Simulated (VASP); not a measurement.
The system is B3C2.

```
CELL_PARAMETERS angstrom
2.47092 1.42658 1.98055
-2.47092 1.42658 1.98055
0.00000 -2.85317 1.98055
ATOMIC_POSITIONS crystal
B 0.24677 0.75323 0.00000
B 0.00000 0.24677 0.75323
B 0.75323 0.00000 0.24677
C 0.25788 0.25788 0.25788
C 0.74212 0.74212 0.74212
```

The cell was generated, and may not be a known phase.

| Property | Result |
| --- | --- |
| Program | VASP 6.6.1 |
| Task | relaxation of cell and atoms |
| Functional | PBE |
| Potentials or basis | VASP PAW PBE potentials, release 64 (B, C) |
| Cutoff | 600 eV |
| k mesh | 5 × 5 × 5 |
| Occupations | gaussian, width 0.2 eV |
| Spin | no spin polarisation |

At the start: pressure -53.1 GPa; volume 8.38 Å³/atom.

**Question.** How do energy, volume and symmetry change on relaxing?

**Answer.** Over 10 steps the energy falls by 696.6 meV/atom and the volume is 6.23 Å³/atom (-25.7 %); space group R32 (No. 155, to 0.1 Å) before and after.

Step by step:
```tsv
step	energy change (eV)	largest force (eV/Å)	pressure (GPa)	volume (Å³)
1	0.0000	1.8785	-53.10	41.89
2	-2.6926	1.9744	44.81	27.15
3	-3.0476	1.9345	4.79	29.96
4	-3.3765	0.5377	9.37	29.70
5	-3.3943	0.1589	12.59	29.62
6	-3.4518	0.2766	-7.49	31.64
7	-3.4635	0.2253	-2.02	31.02
8	-3.4748	0.1507	-0.67	30.96
9	-3.4801	0.0647	1.40	30.87
10	-3.4830	0.0483	-0.11	31.13
```

Final structure:
```
CELL_PARAMETERS angstrom
2.19386 1.26663 1.86737
-2.19386 1.26663 1.86737
0.00000 -2.53325 1.86737
ATOMIC_POSITIONS crystal
B 0.29901 0.70099 0.00000
B 0.00000 0.29901 0.70099
B 0.70099 0.00000 0.29901
C 0.24842 0.24842 0.24842
C 0.75157 0.75157 0.75157
```

Caveat: the k points lie up to 0.40 Å⁻¹ apart in the final cell, too coarse for converged energies and pressures of a metal; the volume moved by over 15 % at a fixed basis, so the end points are rough; an odd number of electrons without spin polarisation forces a metal; a magnetic or distorted state may lie lower; the relaxation stopped at a loose force limit of 0.08 eV/Å, so its end isn't a converged minimum.

The PBE cell relaxation behind this (5 atoms in its input) needed 67 s on one MPI rank of Intel Xeon (Emerald Rapids). Command: `mpirun -np 1 vasp_std > vasp.out`. The host was shared, so the time is rough.
